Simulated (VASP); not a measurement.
# Ag (P6/mmm) in VASP: single point with PBEsol

Aim: the single point of Ag with PBEsol.

Program: VASP 6.6.1. These are calculated values, not measurements. Logs are shortened: lines on timing, memory, paths and dates and some standing lists are left out, and cuts for length are marked.

### Step 1. The cell of the first run

It takes space group P6/mmm (No. 191, hexagonal). Conventional cell: a = 3.870 Å, b = 3.870 Å, c = 2.312 Å, α = 90.00°, β = 90.00°, γ = 120.00°. Within 3.1 Å of Ag (site symmetry 6/mmm) lie 14 Ag at 2.31 to 2.52 Å. Within 3.0 Å of Ag (site symmetry -6m2) lie 11 Ag at 2.23 to 2.52 Å.

This isn't the form of Ag at room conditions, which is fcc.

### Step 2. Single point, PBEsol

INCAR

```
SYSTEM = Ag
ALGO = Normal ; EDIFF = 1E-6
ENCUT = 500 ; GGA = PS
GGA_COMPAT = .FALSE. ; ISIF = 2
ISMEAR = -1 ; LASPH = .TRUE.
LCHARG = .FALSE. ; LREAL = .FALSE.
LWAVE = .FALSE. ; NBANDS = 24
NELM = 120 ; PREC = Accurate
SIGMA = 0.08
```

KPOINTS

```
k-points
0
G
  10 10 13
  0 0 0
```

POSCAR

```
Ag
1.0
    3.8702301958      0.0000000000      0.0000000000
   -1.9351150979      3.3517176681      0.0000000000
    0.0000000000      0.0000000000      2.3121600652
Ag
3
Direct
    0.0000000000      0.0000000000      0.0000000000
    0.3333333333      0.6666666667      0.5000000000
    0.6666666667      0.3333333333      0.5000000000
```

Potentials or basis: VASP PAW PBE potentials, release 64 (Ag).

On the command line:

```console
> cat potpaw_PBE.64/Ag/POTCAR > POTCAR
> mpirun -np 1 vasp_std > vasp.out
```

OUTCAR:

```text
SYSTEM = Ag
   EDIFF = 1E-6
   ENCUT = 500
   GGA = PS
   ISIF = 2
   ISMEAR = -1
   LASPH = .TRUE.
   LREAL = .FALSE.
   NELM = 120
   PREC = Accurate

 ion  position               nearest neighbor table
   1  0.000  0.000  0.000-   2 2.52   3 2.52   2 2.52   3 2.52   3 2.52   3 2.52   2 2.52   2 2.52
                             3 2.52   3 2.52   2 2.52   2 2.52
   2  0.333  0.667  0.500-   3 2.23   3 2.23   3 2.23   1 2.52   1 2.52   1 2.52   1 2.52   1 2.52
                             1 2.52   3 3.22   3 3.22   3 3.22   3 3.22   3 3.22   3 3.22
   3  0.667  0.333  0.500-   2 2.23   2 2.23   2 2.23   1 2.52   1 2.52   1 2.52   1 2.52   1 2.52
                             1 2.52   2 3.22   2 3.22   2 3.22   2 3.22   2 3.22   2 3.22

  LATTYP: Found a hexagonal cell.
 ALAT       =     3.8702301958
 C/A-ratio  =     0.5974218453

  Lattice vectors:

 A1 = (   3.8702301958,   0.0000000000,   0.0000000000)
 A2 = (  -1.9351150979,   3.3517176681,   0.0000000000)
 A3 = (   0.0000000000,   0.0000000000,   2.3121600652)

Analysis of symmetry for initial positions (statically):
=====================================================================
 Subroutine PRICEL returns:
 Original cell was already a primitive cell.

 Routine SETGRP: Setting up the symmetry group for a
 hexagonal supercell.

 Subroutine GETGRP returns: Found 24 space group operations
 (whereof 24 operations were pure point group operations)
 out of a pool of 24 trial point group operations.

The static configuration has the point symmetry D_6h.

Analysis of symmetry for dynamics (positions and initial velocities):
=====================================================================
 Subroutine PRICEL returns:
 Original cell was already a primitive cell.

 Routine SETGRP: Setting up the symmetry group for a
 hexagonal supercell.

 Subroutine GETGRP returns: Found 24 space group operations
 (whereof 24 operations were pure point group operations)
 out of a pool of 24 trial point group operations.

The dynamic configuration has the point symmetry D_6h.

 Subroutine INISYM returns: Found 24 space group operations
 (whereof 24 operations are pure point group operations),
 and found     1 'primitive' translations

----------------------------------------------------------------------------------------

                                     Primitive cell

  volume of cell :      29.9932

  direct lattice vectors                    reciprocal lattice vectors
     3.870230196  0.000000000  0.000000000     0.258382564  0.149177243  0.000000000
    -1.935115098  3.351717668  0.000000000     0.000000000  0.298354485  0.000000000
     0.000000000  0.000000000  2.312160065     0.000000000  0.000000000  0.432496009

  length of vectors
     3.870230196  3.870230196  2.312160065     0.298354485  0.298354485  0.432496009

  position of ions in fractional coordinates (direct lattice)
     0.000000000  0.000000000  0.000000000
     0.333333333  0.666666667  0.500000000
     0.666666667  0.333333333  0.500000000

  ion indices of the primitive-cell ions
   primitive index   ion index
                 1           1
                 2           2
                 3           3

----------------------------------------------------------------------------------------

 KPOINTS: k-points

Automatic generation of k-mesh.
 Grid dimensions read from file:
 generate k-points for:   10   10   13

 Generating k-lattice:

  Cartesian coordinates                     Fractional coordinates (reciprocal lattice)
     0.025838256  0.014917724  0.000000000     0.100000000  0.000000000  0.000000000
     0.000000000  0.029835449  0.000000000     0.000000000  0.100000000  0.000000000
     0.000000000  0.000000000  0.033268924     0.000000000  0.000000000  0.076923077

  Length of vectors
     0.029835449  0.029835449  0.033268924

  Shift w.r.t. Gamma in fractional coordinates (k-lattice)
     0.000000000  0.000000000  0.000000000

 Subroutine IBZKPT returns following result:
 ===========================================

 Found     98 irreducible k-points:

 Following reciprocal coordinates:
            Coordinates               Weight
  0.000000  0.000000  0.000000      1.000000
  0.100000  0.000000  0.000000      6.000000
  0.200000  0.000000  0.000000      6.000000
  0.300000 -0.000000  0.000000      6.000000
  0.400000  0.000000  0.000000      6.000000
  0.500000  0.000000  0.000000      3.000000
[... 16 lines left out ...]
  0.300000  0.100000  0.076923     24.000000
  0.400000  0.100000  0.076923     24.000000
 [... further k-points ...]
   k-points           NKPTS =     98   k-points in BZ     NKDIM =     98   number of bands    NBANDS=     24
   number of dos      NEDOS =    301   number of ions     NIONS =      3
   total plane-waves  NPLWV =  14112
   dimension x,y,z NGX =    28 NGY =   28 NGZ =   18
   dimension x,y,z NGXF=    56 NGYF=   56 NGZF=   36
   ions per type =               3
   NGX,Y,Z   is equivalent  to a cutoff of  12.03, 12.03, 12.94 a.u.
   NGXF,Y,Z  is equivalent  to a cutoff of  24.05, 24.05, 25.88 a.u.
 SYSTEM =  Ag
   PREC   = accura    normal or accurate (medium, high low for compatibility)
   ISTART =      0    job   : 0-new  1-cont  2-samecut
   ICHARG =      2    charge: 1-file 2-atom 10-const
   ISPIN  =      1    spin polarized calculation?
   LNONCOLLINEAR =      F non collinear calculations
   LSORBIT =      F    spin-orbit coupling
   LASPH  =      T    aspherical Exc in radial PAW
   ENCUT  =  500.0 eV  36.75 Ry    6.06 a.u.   7.06  7.06  4.22*2*pi/ulx,y,z
   NELM   =    120;   NELMIN=  2; NELMDL= -5     # of ELM steps
   EDIFF  = 0.1E-05   stopping-criterion for ELM
   LREAL  =      F    real-space projection
   EDIFFG = 0.1E-04   stopping-criterion for IOM
   NSW    =      0    number of steps for IOM
   IBRION =     -1    ionic relax: 0-MD 1-quasi-New 2-CG
   NFREE  =      0    steps in history (QN), initial steepest desc. (CG)
   ISIF   =      2    stress and relaxation
   ISYM   =      2    0-nonsym 1-usesym 2-fastsym
   POTIM  = 0.5000    time-step for ionic-motion
   TEBEG  =    0.0;   TEEND  =   0.0 temperature during run
   PSTRESS=    0.0 pullay stress
   NELECT =      33.0000    total number of electrons
   NUPDOWN=      -1.0000    fix difference up-down
   EMIN   =  10.00;   EMAX   =-10.00  energy-range for DOS
   EFERMI =   0.00;   METHOD = LEGACY
   ISMEAR =    -1;   SIGMA  =   0.08  broadening in eV -4-tet -1-fermi 0-gaus
   EFERMI_NEDOS =   21; number of points for ismear=-14 and -15
   IALGO  =     38    algorithm
   IMIX   =      4    mixing-type and parameters
     AMIX     =   0.40;   BMIX     =  1.00
     AMIX_MAG =   1.60;   BMIX_MAG =  1.00
  volume/ion in A,a.u.               =      10.00        67.47
  Fermi-wavevector in a.u.,A,eV,Ry     =   1.690073  3.193775 38.862952  2.856346
  Thomas-Fermi vector in A             =   2.772085
   LORBIT       =      0    0 simple, 1 ext, 2 COOP (PROOUT), +10 PAW based schemes
   GGA     = PS    functional components
   LHFCALC =     F    Hartree Fock is set to
   AEXX    =    0.0000 exact exchange contribution
   IVDW    =     0    specifies the selected vdW correction
   LEPSILON=     F    determine dielectric tensor
   LRPA    =     F    only Hartree local field effects (RPA)
 non-spin polarized calculation
  energy-cutoff  :      500.00
  volume of cell :       29.99
 maximum number of plane-waves:       776
   NGX = 15   NGY = 15   NGZ =  9

 number of electron      32.9999999 magnetization

 Free energy of the ion-electron system (eV)
  ---------------------------------------------------
  ext. energy  EPLUGINS =         0.00000000
  ---------------------------------------------------
  free energy    TOTEN  =        -0.01267422 eV

  energy without entropy =       -0.00113948  energy(sigma->0) =       -0.00690685

 E-fermi :  18.9075     XC(G=0): -15.8727

 val. band max:       18.9053945620   @ k =   0.5000   0.0000   0.4615
 cond. band min:      18.9276746715   @ k =   0.4000   0.0000   0.3077
 fundamental gap:      0.0222801094
 Fermi energy:        18.9074556118

 k-point     1 :       0.0000    0.0000    0.0000
  band No.  band energies     occupation
      1       5.7149      2.00000
      2       6.9485      2.00000
      3       9.6516      2.00000
      4       9.9884      2.00000
      5      10.0722      2.00000
      6      10.0722      2.00000
[... 16 lines left out ...]
     23      33.7653      0.00000
     24      36.3821      0.00000

 k-point     2 :       0.1000    0.0000    0.0000
  band No.  band energies     occupation
      1       5.8913      2.00000
      2       7.0165      2.00000
      3       9.2140      2.00000
      4       9.5189      2.00000
      5       9.5645      2.00000
      6       9.9739      2.00000
[... 16 lines left out ...]
     23      34.1206      0.00000
     24      36.4463      0.00000

 k-point     3 :       0.2000    0.0000    0.0000
  band No.  band energies     occupation
      1       6.3877      2.00000
      2       7.2025      2.00000
      3       8.3782      2.00000
      4       9.1451      2.00000
      5       9.3136      2.00000
      6       9.8494      2.00000
[... 16 lines left out ...]
     23      35.1265      0.00000
     24      36.1500      0.00000

 k-point     4 :       0.3000   -0.0000    0.0000
  band No.  band energies     occupation
      1       7.0582      2.00000
      2       7.3520      2.00000
      3       7.8793      2.00000
      4       8.9654      2.00000
      5       9.0544      2.00000
      6       9.6433      2.00000
[... 16 lines left out ...]
     23      35.6361      0.00000
     24      36.6427      0.00000

 k-point     5 :       0.4000    0.0000    0.0000
  band No.  band energies     occupation
      1       6.9761      2.00000
      2       7.8091      2.00000
      3       8.1348      2.00000
      4       8.8053      2.00000
      5       8.9306      2.00000
      6       9.4552      2.00000
[... 451 lines left out ...]
 k-point    22 :       0.2000    0.1000    0.0769
  band No.  band energies     occupation
      1       7.0050      2.00000
      2       7.5862      2.00000
      3       8.1025      2.00000
      4       8.5954      2.00000
      5       9.4874      2.00000
      6       9.9922      2.00000
[... 16 lines left out ...]
     23      34.8268      0.00000
     24      36.0301      0.00000

 k-point    23 :       0.3000    0.1000    0.0769
  band No.  band energies     occupation
      1       7.2723      2.00000
      2       7.7498      2.00000
      3       8.1235      2.00000
      4       8.5597      2.00000
      5       9.2409      2.00000
      6       9.7334      2.00000
[... 16 lines left out ...]
     23      35.6558      0.00000
     24      36.2710      0.00000

 k-point    24 :       0.4000    0.1000    0.0769
  band No.  band energies     occupation
      1       7.0215      2.00000
      2       8.0988      2.00000
      3       8.4104      2.00000
      4       8.8388      2.00000
      5       8.9752      2.00000
      6       9.4203      2.00000
[... 16 lines left out ...]
     23      35.3653      0.00000
     24      36.7472      0.00000

 [... further k-points ...]
[... 5 lines left out ...]
  --------------------------------------------------------------------------------------
  -------------------------------------------------------------------------------------
  Total       48.4152619     48.4152619     48.4857689      0.0000000      0.0000000      0.0000000
  in kB     2586.2514439   2586.2514440   2590.0177965      0.0000000      0.0000000      0.0000000
  external PRESSURE =    2587.5068948 kB  Pullay stress =       0.0000000 kB

 VOLUME and BASIS-vectors are now :
 -----------------------------------------------------------------------------
  energy-cutoff  :      500.00
  volume of cell :       29.99
      direct lattice vectors                 reciprocal lattice vectors
     3.870230196  0.000000000  0.000000000     0.258382564  0.149177243  0.000000000
    -1.935115098  3.351717668  0.000000000     0.000000000  0.298354485  0.000000000
     0.000000000  0.000000000  2.312160065     0.000000000  0.000000000  0.432496009

 POSITION                                       TOTAL-FORCE (eV/Angst)
 -----------------------------------------------------------------------------------
      0.00000      0.00000      0.00000        -0.000000      0.000000      0.000000
     -0.00000      2.23448      1.15608        -0.000000      0.000000      0.000000
      1.93512      1.11724      1.15608         0.000000      0.000000      0.000000
 -----------------------------------------------------------------------------------
    total drift:                                0.000000      0.000000     -0.000000

  FREE ENERGIE OF THE ION-ELECTRON SYSTEM (eV)
  ---------------------------------------------------
  free  energy   TOTEN  =        -0.0126742184 eV

  energy  without entropy=       -0.0011394794  energy(sigma->0) =       -0.00690685
```

Run time: 40 s. Hardware: 1 thread of Intel Xeon 8481C, shared host; peak memory 0.18 GiB.

Results:

- Free energy: -0.0127 eV
- Pressure: 258.8 GPa
- Band gap on the k mesh: zero (an odd number of electrons rules out a gap without spin polarisation)

Stress tensor (GPa, compression positive):
```
258.63   0.00   0.00
  0.00 258.63   0.00
  0.00   0.00 259.00
```

Caveat: the cell stands under pressure; the PAW data sets were made with another functional, which shifts forces and pressure a little.

The gap in the log of VASP goes by the Fermi energy; the results here count the filled bands.